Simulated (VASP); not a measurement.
A run of VASP 6.6.1:

INCAR

```
SYSTEM = LiNbO3
PREC     = Accurate       ! precision mode
ENCUT    = 520            ! plane-wave cutoff, eV
EDIFF    = 1E-6           ! SCF threshold, eV
ISMEAR   = 0              ! smearing method
SIGMA    = 0.1            ! smearing width, eV
LREAL    = .False.        ! projectors in reciprocal space
LASPH    = .True.         ! aspherical terms in the spheres
NELM     = 100            ! most SCF steps
ALGO     = Normal         ! electronic algorithm
ISIF     = 2              ! what is computed and relaxed
LWAVE    = .False.        ! write WAVECAR
LCHARG   = .True.         ! write CHGCAR
LELF     = .True.         ! ELF
LVHAR    = .True.       
NBANDS   = 45             ! bands
```

KPOINTS

```
regular mesh
0
Gamma
  6 6 6
  0 0 0
```

Contents of POSCAR:

```
LiNbO3
1.0
    2.5321959185      1.4619639952      4.5617477779
   -2.5321959185      1.4619639952      4.5617477779
    0.0000000000     -2.9239279904      4.5617477779
Li Nb O
2 2 6
Direct
    0.7048942602      0.7048942602      0.7048942602
    0.2048942602      0.2048942602      0.2048942602
    0.9889067035      0.9889067035      0.9889067035
    0.4889067035      0.4889067035      0.4889067035
    0.8822974254      0.2699630486      0.6203873524
    0.6203873524      0.8822974254      0.2699630486
    0.2699630486      0.6203873524      0.8822974254
    0.7699630486      0.3822974254      0.1203873524
    0.3822974254      0.1203873524      0.7699630486
    0.1203873524      0.7699630486      0.3822974254
```

Potentials or basis: VASP PAW LDA potentials, release 64 (Li_sv, Nb_sv, O).

Run with:

```console
$ cat potpaw_LDA.64/Li_sv/POTCAR potpaw_LDA.64/Nb_sv/POTCAR potpaw_LDA.64/O/POTCAR > POTCAR
$ mpirun -np 1 vasp_std > vasp.out
```

Hardware: 1 thread of Intel(R) Xeon(R) Platinum 8259CL CPU @ 2.50GHz (Skylake/Cascade Lake), on a shared host.

Question: Estimate the wall time of this run.

Answer: Wall time 3.3 min on 1 thread of Intel(R) Xeon(R) Platinum 8259CL CPU @ 2.50GHz (Skylake/Cascade Lake) (shared host), peak memory 0.26 GiB. Counts: scf iterations 15, k points 32.
